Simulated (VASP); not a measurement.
The system is CoSn.

```xyz
6
Lattice="5.2460 0.0000 0.0000 -2.6230 4.5432 0.0000 0.0000 0.0000 4.1876" Properties=species:S:1:pos:R:3 pbc="T T T"
Co   -1.3115    2.2716    0.0000
Co    1.3115    2.2716    0.0000
Co    2.6230    0.0000    0.0000
Sn    2.6230    1.5144    2.0938
Sn    0.0000    3.0288    2.0938
Sn    0.0000    0.0000    0.0000
```

```yaml
Program: VASP 6.6.1
Task: relaxation of cell and atoms
Functional: PBE
Potentials_or_basis: VASP PAW PBE potentials, release 64 (Co, Sn_d)
Cutoff: 600 eV
k_mesh: 12 × 12 × 12
Occupations: gaussian, width 0.03 eV
Spin: no spin polarisation
```

At the start: pressure 4.0 GPa; volume 16.63 Å³/atom.

Q: Where does the relaxation end?

A: Over 6 steps the energy falls by 5.8 meV/atom and the volume is 17.12 Å³/atom (+2.9 %); space group P6/mmm (No. 191, to 0.1 Å) before and after.

Step by step:
```csv
step,energy change (eV),largest force (eV/Å),pressure (GPa),volume (Å³)
1,0.0000,0.0000,3.96,99.81
2,0.0013,0.0000,-3.56,105.86
3,-0.0348,0.0000,0.01,102.73
4,-0.0348,0.0000,-0.07,102.79
5,-0.0348,0.0000,0.05,102.68
6,-0.0348,0.0000,0.01,102.72
```

Final structure:
```yaml
crystal:
  lattice:
    - [5.29646, 0.00000, 0.00000]
    - [-2.64823, 4.58687, 0.00000]
    - [0.00000, 0.00000, 4.22802]
  atoms:
    - { symbol: Co, position: [0.00000, 0.50000, 0.00000] }
    - { symbol: Co, position: [0.50000, 0.50000, 0.00000] }
    - { symbol: Co, position: [0.50000, 0.00000, 0.00000] }
    - { symbol: Sn, position: [0.66667, 0.33333, 0.50000] }
    - { symbol: Sn, position: [0.33333, 0.66667, 0.50000] }
    - { symbol: Sn, position: [0.00000, 0.00000, 0.00000] }
```

Caveat: the run has no spin polarisation.

Timing: the PBE cell relaxation behind this (6 atoms in its input) took 87 min of wall time on one MPI rank of virtual AMD Turin. The command was `mpirun -np 1 vasp_std > vasp.out`. The host was shared with other jobs, which can slow a run.
